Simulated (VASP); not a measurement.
# TiO2 (I4_1/amd) in VASP: a series of runs

Runs on TiO2. Level: r2SCAN. Tasks: single point.

Program: VASP 6.6.1. These are calculated values, not measurements. Logs are shortened: lines on timing, memory, paths and dates and some standing lists are left out, and cuts for length are marked.

**1. The cell of the first run**

It takes space group I4_1/amd (No. 141, tetragonal). Conventional cell: a = 3.778 Å, b = 3.778 Å, c = 9.679 Å, α = 90.00°, β = 90.00°, γ = 90.00°. Within 2.6 Å of Ti (site symmetry -4m2) lie 6 O at 1.94 to 1.99 Å. O (site symmetry 2mm) has 3 Ti at 1.94 to 1.99 Å and 2 O at 2.46 Å within 2.6 Å.

**2. Single point, r2SCAN (uniaxial z strain +1.0%)**

POSCAR

```
TiO2
1.0
   -1.8888988106      1.8888988106      4.8396326517
    1.8888988106     -1.8888988106      4.8396326517
    1.8888988106      1.8888988106     -4.8396326517
Ti O
2 4
Direct
    0.7500000000      0.2500000000      0.5000000000
    0.0000000000      0.0000000000      0.0000000000
    0.5439109570      0.0439109570      0.5000000000
    0.7939109570      0.7939109570      0.0000000000
    0.2060890430      0.2060890430      0.0000000000
    0.9560890430      0.4560890430      0.5000000000
```

INCAR.step1

```
SYSTEM = TiO2
ALGO = Normal
EDIFF = 1E-4
ENCUT = 520
GGA = PE
ISMEAR = 0
LASPH = .True.
LCHARG = .False.
LREAL = .False.
LWAVE = .True.
NBANDS = 33
NELM = 100
PREC = Accurate
SIGMA = 0.01
```

INCAR.step2

```
SYSTEM = TiO2
ALGO = Normal
EDIFF = 1E-6
ENCUT = 520
ISIF = 2
ISMEAR = 0
ISTART = 1
LASPH = .True.
LCHARG = .False.
LMIXTAU = .True.
LREAL = .False.
LWAVE = .False.
METAGGA = R2SCAN
NBANDS = 33
NELM = 100
PREC = Accurate
SIGMA = 0.01
```

KPOINTS

```
k-points
0
Gamma
  10 10 10
  0 0 0
```

Potentials or basis: VASP PAW PBE potentials, release 64 (Ti_sv, O).

Command:

```console
cat potpaw_PBE.64/Ti_sv/POTCAR potpaw_PBE.64/O/POTCAR > POTCAR
cp INCAR.step1 INCAR
mpirun -np 1 vasp_std > vasp.out
cp INCAR.step2 INCAR
mpirun -np 1 vasp_std > vasp.out
```

OUTCAR:

```text
SYSTEM = TiO2
   EDIFF = 1E-6
   ENCUT = 520
   ISIF = 2
   ISMEAR = 0
   ISTART = 1
   LASPH = .True.
   LREAL = .False.
   METAGGA = R2SCAN
   NELM = 100
   PREC = Accurate

 ion  position               nearest neighbor table
   1  0.750  0.250  0.500-   4 1.94   5 1.94   4 1.94   5 1.94   3 1.99   6 1.99
   2  0.000  0.000  0.000-   3 1.94   6 1.94   3 1.94   6 1.94   5 1.99   4 1.99
   3  0.544  0.044  0.500-   2 1.94   2 1.94   1 1.99
   4  0.794  0.794  0.000-   1 1.94   1 1.94   2 1.99
   5  0.206  0.206  0.000-   1 1.94   1 1.94   2 1.99
   6  0.956  0.456  0.500-   2 1.94   2 1.94   1 1.99

  LATTYP: Found a body centered tetragonal cell.
 ALAT       =     3.7777976212
 C/A-ratio  =     2.5621450046

  Lattice vectors:

 A1 = (  -1.8888988106,   1.8888988106,   4.8396326517)
 A2 = (   1.8888988106,  -1.8888988106,   4.8396326517)
 A3 = (   1.8888988106,   1.8888988106,  -4.8396326517)

Analysis of symmetry for initial positions (statically):
=====================================================================
 Subroutine PRICEL returns:
 Original cell was already a primitive cell.

 Routine SETGRP: Setting up the symmetry group for a
 body centered tetragonal supercell.

 Subroutine GETGRP returns: Found 16 space group operations
 (whereof  8 operations were pure point group operations)
 out of a pool of 16 trial point group operations.

The static configuration has the point symmetry D_2d.
 The point group associated with its full space group is D_4h.

Analysis of symmetry for dynamics (positions and initial velocities):
=====================================================================
 Subroutine PRICEL returns:
 Original cell was already a primitive cell.

 Routine SETGRP: Setting up the symmetry group for a
 body centered tetragonal supercell.

 Subroutine GETGRP returns: Found 16 space group operations
 (whereof  8 operations were pure point group operations)
 out of a pool of 16 trial point group operations.

The dynamic configuration has the point symmetry D_2d.
 The point group associated with its full space group is D_4h.

 Subroutine INISYM returns: Found 16 space group operations
 (whereof  8 operations are pure point group operations),
 and found     1 'primitive' translations

[... 103 lines left out ...]
   LREAL  =      F    real-space projection
   EDIFFG = 0.1E-04   stopping-criterion for IOM
   NSW    =      0    number of steps for IOM
   IBRION =     -1    ionic relax: 0-MD 1-quasi-New 2-CG
   NFREE  =      0    steps in history (QN), initial steepest desc. (CG)
   ISIF   =      2    stress and relaxation
   ISYM   =      2    0-nonsym 1-usesym 2-fastsym
   POTIM  = 0.5000    time-step for ionic-motion
   TEBEG  =    0.0;   TEEND  =   0.0 temperature during run
   PSTRESS=    0.0 pullay stress
   NELECT =      48.0000    total number of electrons
   NUPDOWN=      -1.0000    fix difference up-down
   EMIN   =  10.00;   EMAX   =-10.00  energy-range for DOS
   EFERMI =   0.00;   METHOD = LEGACY
   ISMEAR =     0;   SIGMA  =   0.01  broadening in eV -4-tet -1-fermi 0-gaus
   EFERMI_NEDOS =   21; number of points for ismear=-14 and -15
   IALGO  =     38    algorithm
   IMIX   =      4    mixing-type and parameters
     AMIX     =   0.40;   BMIX     =  1.00
     AMIX_MAG =   1.60;   BMIX_MAG =  1.00
  volume/ion in A,a.u.               =      11.51        77.68
  Fermi-wavevector in a.u.,A,eV,Ry     =   1.450080  2.740254 28.609409  2.102732
  Thomas-Fermi vector in A             =   2.567733
   LORBIT       =      0    0 simple, 1 ext, 2 COOP (PROOUT), +10 PAW based schemes
   METAGGA = R2SCAN    functional components
   LHFCALC =     F    Hartree Fock is set to
   AEXX    =    0.0000 exact exchange contribution
   IVDW    =     0    specifies the selected vdW correction
   LEPSILON=     F    determine dielectric tensor
   LRPA    =     F    only Hartree local field effects (RPA)
 non-spin polarized calculation
 Gauss-broadening in eV      SIGMA  =   0.01
  energy-cutoff  :      520.00
  volume of cell :       69.07
 maximum number of plane-waves:      1874
 NGX is ok and might be reduce to    42

 number of electron      47.9999996 magnetization

 Free energy of the ion-electron system (eV)
  ---------------------------------------------------
  ext. energy  EPLUGINS =         0.00000000
  ---------------------------------------------------
  free energy    TOTEN  =       -69.85812001 eV

  energy without entropy =      -69.85812001  energy(sigma->0) =      -69.85812001

 E-fermi :   2.9959     XC(G=0): -11.3864

 val. band max:        2.9045437072   @ k =  -0.4000   0.4000   0.0000
 cond. band min:       5.4904292817   @ k =   0.0000   0.0000   0.0000
 fundamental gap:      2.5858855746
 Fermi energy:         2.9958600550

 k-point     1 :       0.0000    0.0000    0.0000
  band No.  band energies     occupation
      1     -55.6797      2.00000
      2     -55.6250      2.00000
      3     -31.0829      2.00000
      4     -30.8429      2.00000
      5     -30.8429      2.00000
      6     -30.7787      2.00000
[... 853 lines left out ...]
     32       9.7045      0.00000
     33      10.6370      0.00000

 [... further k-points ...]

------------------------ aborting loop because EDIFF is reached ----------------------------------------

  FORCE on cell =-STRESS in cart. coord.  units (eV):
  Direction    XX          YY          ZZ          XY          YZ          ZX
  --------------------------------------------------------------------------------------
  -------------------------------------------------------------------------------------
  Total       -0.0956930     -0.0956930     -0.4354744      0.0000000      0.0000000      0.0000000
  in kB       -2.2197337     -2.2197337    -10.1014435      0.0000000      0.0000000      0.0000000
  external PRESSURE =      -4.8469703 kB  Pullay stress =       0.0000000 kB

 VOLUME and BASIS-vectors are now :
 -----------------------------------------------------------------------------
  energy-cutoff  :      520.00
  volume of cell :       69.07
      direct lattice vectors                 reciprocal lattice vectors
    -1.888898811  1.888898811  4.839632652     0.000000000  0.264704492  0.103313626
     1.888898811 -1.888898811  4.839632652     0.264704492  0.000000000  0.103313626
     1.888898811  1.888898811 -4.839632652     0.264704492  0.264704492  0.000000000

 POSITION                                       TOTAL-FORCE (eV/Angst)
 -----------------------------------------------------------------------------------
     -0.00000      1.88890      2.41982         0.000000      0.000000      0.000000
      0.00000      0.00000      0.00000         0.000000      0.000000     -0.000000
      0.00000      1.88890      0.42503        -0.000000     -0.000000     -0.029528
      0.00000      0.00000      7.68447        -0.000000     -0.000000     -0.029528
      0.00000      0.00000      1.99479        -0.000000     -0.000000      0.029528
      0.00000      1.88890      4.41461         0.000000      0.000000      0.029528
 -----------------------------------------------------------------------------------
    total drift:                               -0.000000      0.000000     -0.000000

  FREE ENERGIE OF THE ION-ELECTRON SYSTEM (eV)
  ---------------------------------------------------
  free  energy   TOTEN  =       -69.8581200069 eV

  energy  without entropy=      -69.8581200069  energy(sigma->0) =      -69.85812001
```

Run time: 15 min. Hardware: 1 thread of AMD EPYC 9R45 (Zen 5), shared host; peak memory 0.36 GiB.

What came out:

* Free energy: -69.8581 eV
* Pressure: -0.5 GPa
* Largest force: 0.030 eV/Å
* Band gap on the k mesh: 2.59 eV (least direct gap 2.89 eV)

Forces in eV/Å, atoms in the order of the input:
```
Ti   0.000  0.000  0.000
Ti   0.000  0.000  0.000
O    0.000  0.000 -0.030
O    0.000  0.000 -0.030
O    0.000  0.000  0.030
O    0.000  0.000  0.030
```

Levels at points of the mesh, in eV from the valence-band top:
```
           k point  band 22  band 23  band 24  band 25  band 26  band 27
(0.00, 0.00, 0.00)    -0.80    -0.43    -0.43     2.59     3.27     4.50
(0.50, 0.00, 0.00)    -0.91    -0.85    -0.67     3.69     3.94     4.01
(0.50, 0.50, 0.00)    -2.02    -0.05    -0.05     3.70     3.70     4.17
(0.50, 0.50, 0.50)    -1.26    -0.09    -0.09     2.92     2.92     4.23
```

Caveat: the cell differs from its parent crystal (uniaxial z strain +1.0%); the PAW data sets were made with another functional, which shifts forces and pressure a little. A k mesh can miss the band edges.

**3. Single point, r2SCAN (uniaxial z strain +2.0%)**

POSCAR

```
TiO2
1.0
   -1.8888988106      1.8888988106      4.8875498066
    1.8888988106     -1.8888988106      4.8875498066
    1.8888988106      1.8888988106     -4.8875498066
Ti O
2 4
Direct
    0.7500000000      0.2500000000      0.5000000000
    0.0000000000      0.0000000000      0.0000000000
    0.5450037532      0.0450037532      0.5000000000
    0.7950037532      0.7950037532      0.0000000000
    0.2049962468      0.2049962468      0.0000000000
    0.9549962468      0.4549962468      0.5000000000
```

INCAR.step1

```
SYSTEM = TiO2
  PREC = Accurate
  ENCUT = 520
  ISMEAR = 0
  SIGMA = 0.01
  LREAL = .FALSE.
  LASPH = .TRUE.
  NELM = 100
  NBANDS = 33
  GGA = PE
  ALGO = Normal
  EDIFF = 1E-4
  LWAVE = .TRUE.
  LCHARG = .FALSE.
```

INCAR.step2

```
SYSTEM = TiO2
  PREC = Accurate
  ENCUT = 520
  EDIFF = 1E-6
  ISMEAR = 0
  SIGMA = 0.01
  LREAL = .FALSE.
  LASPH = .TRUE.
  NELM = 100
  ALGO = Normal
  ISIF = 2
  LWAVE = .FALSE.
  LCHARG = .TRUE.
  METAGGA = R2SCAN
  LMIXTAU = .TRUE.
  LELF = .TRUE.
  LVHAR = .TRUE.
  NBANDS = 33
  ISTART = 1
```

KPOINTS

```
Automatic mesh
0
G
  10 10 10
  0 0 0
```

Potentials or basis: VASP PAW PBE potentials, release 64 (Ti_sv, O).

Command:

```console
cat potpaw_PBE.64/Ti_sv/POTCAR potpaw_PBE.64/O/POTCAR > POTCAR
cp INCAR.step1 INCAR
mpirun -np 1 vasp_std > vasp.out
cp INCAR.step2 INCAR
mpirun -np 1 vasp_std > vasp.out
```

Wall time 15 min (1 thread of AMD EPYC 9R45 (Zen 5), shared host); peak memory 0.36 GiB.

The run converged. Its results:

```yaml
Free_energy: -69.8492 eV
Pressure: -2.2 GPa
Largest_force: 0.026 eV/Å
Band_gap_on_the_k_mesh: 2.60 eV (least direct gap 2.88 eV)
```

Forces in eV/Å, atoms in the order of the input:
```
Ti   0.000  0.000  0.000
Ti   0.000  0.000  0.000
O    0.000  0.000 -0.026
O    0.000  0.000 -0.026
O    0.000  0.000  0.026
O    0.000  0.000  0.026
```

Stress tensor (GPa, compression positive):
```
-1.70  0.00  0.00
 0.00 -1.70  0.00
 0.00  0.00 -3.13
```

Levels at points of the mesh, in eV from the valence-band top:
```csv
k point,band 22,band 23,band 24,band 25,band 26,band 27
"(0.00, 0.00, 0.00)",-0.81,-0.40,-0.40,2.60,3.25,4.52
"(0.50, 0.00, 0.00)",-0.87,-0.85,-0.67,3.69,3.91,3.96
"(0.50, 0.50, 0.00)",-1.98,-0.06,-0.06,3.65,3.65,4.12
"(0.50, 0.50, 0.50)",-1.24,-0.07,-0.07,2.92,2.92,4.23
```

Caveat: the cell differs from its parent crystal (uniaxial z strain +2.0%); the PAW data sets were made with another functional, which shifts forces and pressure a little. A k mesh can miss the band edges.

**4. Single point, r2SCAN (uniaxial z strain -1.0%)**

POSCAR

```
TiO2
1.0
   -1.8888988106      1.8888988106      4.7437983417
    1.8888988106     -1.8888988106      4.7437983417
    1.8888988106      1.8888988106     -4.7437983417
Ti O
2 4
Direct
    0.7500000000      0.2500000000      0.5000000000
    0.0000000000      0.0000000000      0.0000000000
    0.5415079101      0.0415079101      0.5000000000
    0.7915079101      0.7915079101      0.0000000000
    0.2084920899      0.2084920899      0.0000000000
    0.9584920899      0.4584920899      0.5000000000
```

INCAR.step1

```
SYSTEM = TiO2
PREC     = Accurate       ! precision mode
ENCUT    = 520            ! plane-wave cutoff, eV
ISMEAR   = 0              ! smearing method
SIGMA    = 0.01           ! smearing width, eV
LREAL    = .FALSE.        ! projectors in reciprocal space
LASPH    = .TRUE.         ! aspherical terms in the spheres
NELM     = 100            ! most SCF steps
NBANDS   = 33             ! bands
GGA      = PE             ! functional
ALGO     = Normal         ! electronic algorithm
EDIFF    = 1E-4           ! SCF threshold, eV
LWAVE    = .TRUE.         ! write WAVECAR
LCHARG   = .FALSE.        ! write CHGCAR
```

INCAR.step2

```
SYSTEM = TiO2
PREC     = Accurate       ! precision mode
ENCUT    = 520            ! plane-wave cutoff, eV
EDIFF    = 1E-6           ! SCF threshold, eV
ISMEAR   = 0              ! smearing method
SIGMA    = 0.01           ! smearing width, eV
LREAL    = .FALSE.        ! projectors in reciprocal space
LASPH    = .TRUE.         ! aspherical terms in the spheres
NELM     = 100            ! most SCF steps
ALGO     = Normal         ! electronic algorithm
ISIF     = 2              ! what is computed and relaxed
LWAVE    = .FALSE.        ! write WAVECAR
LCHARG   = .FALSE.        ! write CHGCAR
METAGGA  = R2SCAN         ! meta-GGA
LMIXTAU  = .TRUE.       
NBANDS   = 33             ! bands
ISTART   = 1
```

KPOINTS is that of step 3.

Potentials or basis: VASP PAW PBE potentials, release 64 (Ti_sv, O).

Command:

```console
cat potpaw_PBE.64/Ti_sv/POTCAR potpaw_PBE.64/O/POTCAR > POTCAR
cp INCAR.step1 INCAR
mpirun -np 1 vasp_std > vasp.out
cp INCAR.step2 INCAR
mpirun -np 1 vasp_std > vasp.out
```

OUTCAR:

```text
SYSTEM = TiO2
   PREC = Accurate
   ENCUT = 520
   EDIFF = 1E-6
   ISMEAR = 0
   LREAL = .FALSE.
   LASPH = .TRUE.
   NELM = 100
   ISIF = 2
   METAGGA = R2SCAN
   ISTART = 1

 ion  position               nearest neighbor table
   1  0.750  0.250  0.500-   5 1.93   4 1.93   4 1.93   5 1.93   3 1.98   6 1.98
   2  0.000  0.000  0.000-   6 1.93   3 1.93   3 1.93   6 1.93   5 1.98   4 1.98
   3  0.542  0.042  0.500-   2 1.93   2 1.93   1 1.98
   4  0.792  0.792  0.000-   1 1.93   1 1.93   2 1.98
   5  0.208  0.208  0.000-   1 1.93   1 1.93   2 1.98
   6  0.958  0.458  0.500-   2 1.93   2 1.93   1 1.98

  LATTYP: Found a body centered tetragonal cell.
 ALAT       =     3.7777976212
 C/A-ratio  =     2.5114094599

  Lattice vectors:

 A1 = (  -1.8888988106,   1.8888988106,   4.7437983417)
 A2 = (   1.8888988106,  -1.8888988106,   4.7437983417)
 A3 = (   1.8888988106,   1.8888988106,  -4.7437983417)

Analysis of symmetry for initial positions (statically):
=====================================================================
 Subroutine PRICEL returns:
[... 184 lines left out ...]
 cond. band min:       5.6483610093   @ k =   0.0000   0.0000   0.0000
 fundamental gap:      2.5417726464
 Fermi energy:         3.2884249006

 k-point     1 :       0.0000    0.0000    0.0000
  band No.  band energies     occupation
      1     -55.4544      2.00000
      2     -55.3909      2.00000
      3     -30.8863      2.00000
      4     -30.6297      2.00000
      5     -30.6297      2.00000
      6     -30.5555      2.00000
[... 853 lines left out ...]
     32      10.0974      0.00000
     33      10.9881      0.00000

 [... further k-points ...]

------------------------ aborting loop because EDIFF is reached ----------------------------------------

  FORCE on cell =-STRESS in cart. coord.  units (eV):
  Direction    XX          YY          ZZ          XY          YZ          ZX
  --------------------------------------------------------------------------------------
  -------------------------------------------------------------------------------------
  Total        1.2142667      1.2142667      1.4042754      0.0000000      0.0000000      0.0000000
  in kB       28.7356520     28.7356520     33.2322150      0.0000000      0.0000000      0.0000000
  external PRESSURE =      30.2345064 kB  Pullay stress =       0.0000000 kB

 VOLUME and BASIS-vectors are now :
 -----------------------------------------------------------------------------
  energy-cutoff  :      520.00
  volume of cell :       67.70
      direct lattice vectors                 reciprocal lattice vectors
    -1.888898811  1.888898811  4.743798342     0.000000000  0.264704492  0.105400770
     1.888898811 -1.888898811  4.743798342     0.264704492  0.000000000  0.105400770
     1.888898811  1.888898811 -4.743798342     0.264704492  0.264704492  0.000000000

 POSITION                                       TOTAL-FORCE (eV/Angst)
 -----------------------------------------------------------------------------------
     -0.00000      1.88890      2.37190        -0.000000     -0.000000      0.000000
      0.00000      0.00000      0.00000        -0.000000     -0.000000      0.000000
     -0.00000      1.88890      0.39381        -0.000000      0.000000     -0.030423
      0.00000      0.00000      7.50951         0.000000     -0.000000     -0.030423
      0.00000      0.00000      1.97809         0.000000     -0.000000      0.030423
      0.00000      1.88890      4.34999        -0.000000      0.000000      0.030423
 -----------------------------------------------------------------------------------
    total drift:                               -0.000000     -0.000000     -0.000000

  FREE ENERGIE OF THE ION-ELECTRON SYSTEM (eV)
  ---------------------------------------------------
  free  energy   TOTEN  =       -69.8484801324 eV

  energy  without entropy=      -69.8484801324  energy(sigma->0) =      -69.84848013
```

OUTCAR.step1:

```text
SYSTEM = TiO2
   PREC = Accurate
   ENCUT = 520
   ISMEAR = 0
   LREAL = .FALSE.
   LASPH = .TRUE.
   NELM = 100
[... 1102 lines left out ...]
      0.00000      0.00000      7.50951         0.000000     -0.000000     -0.119161
      0.00000      0.00000      1.97809         0.000000     -0.000000      0.119161
      0.00000      1.88890      4.34999        -0.000000      0.000000      0.119161
 -----------------------------------------------------------------------------------
    total drift:                               -0.000000     -0.000000     -0.000000

  FREE ENERGIE OF THE ION-ELECTRON SYSTEM (eV)
  ---------------------------------------------------
  free  energy   TOTEN  =       -53.8094258376 eV

  energy  without entropy=      -53.8094258376  energy(sigma->0) =      -53.80942584
```

Run time: 66 min. Hardware: 1 thread of Intel Xeon 8259CL, shared host; peak memory 0.34 GiB.

Results:

```
Free energy            : -69.8485 eV
Pressure               : 3.0 GPa
Largest force          : 0.030 eV/Å
Band gap on the k mesh : 2.54 eV (least direct gap 2.90 eV)
```

Forces on the atoms (eV/Å):
```
Ti   0.000  0.000  0.000
Ti   0.000  0.000  0.000
O    0.000  0.000 -0.030
O    0.000  0.000 -0.030
O    0.000  0.000  0.030
O    0.000  0.000  0.030
```

Caveat: the cell differs from its parent crystal (uniaxial z strain -1.0%); the cell stands under pressure; the PAW data sets were made with another functional, which shifts forces and pressure a little. A k mesh can miss the band edges.

**5. Overview**

| cell | gap on the mesh (eV) | pressure (GPa) | largest force (eV/Å) |
| --- | --- | --- | --- |
| a = 5.528 Å, angles 140.0, 140.0, 57.8°, 6 atoms, uniaxial z strain +1.0% | 2.59 | -0.5 | 0.03 |
| a = 5.570 Å, angles 140.4, 140.4, 57.3°, 6 atoms, uniaxial z strain +2.0% | 2.60 | -2.2 | 0.03 |
| a = 5.444 Å, angles 139.4, 139.4, 58.8°, 6 atoms, uniaxial z strain -1.0% | 2.54 | 3.0 | 0.03 |

Alike in all rows: task single point; level r2SCAN; potentials or basis VASP PAW PBE potentials, release 64 (Ti_sv, O); no spin polarisation; k mesh 10 × 10 × 10; cutoff (eV) 520; smearing gaussian 0.01 eV.

Caveats: the PAW data sets were made with another functional, which shifts forces and pressure a little; the cell stands under pressure (at least some runs).

Total energies depend on the potentials used, so only differences within one code and one set of settings carry meaning.
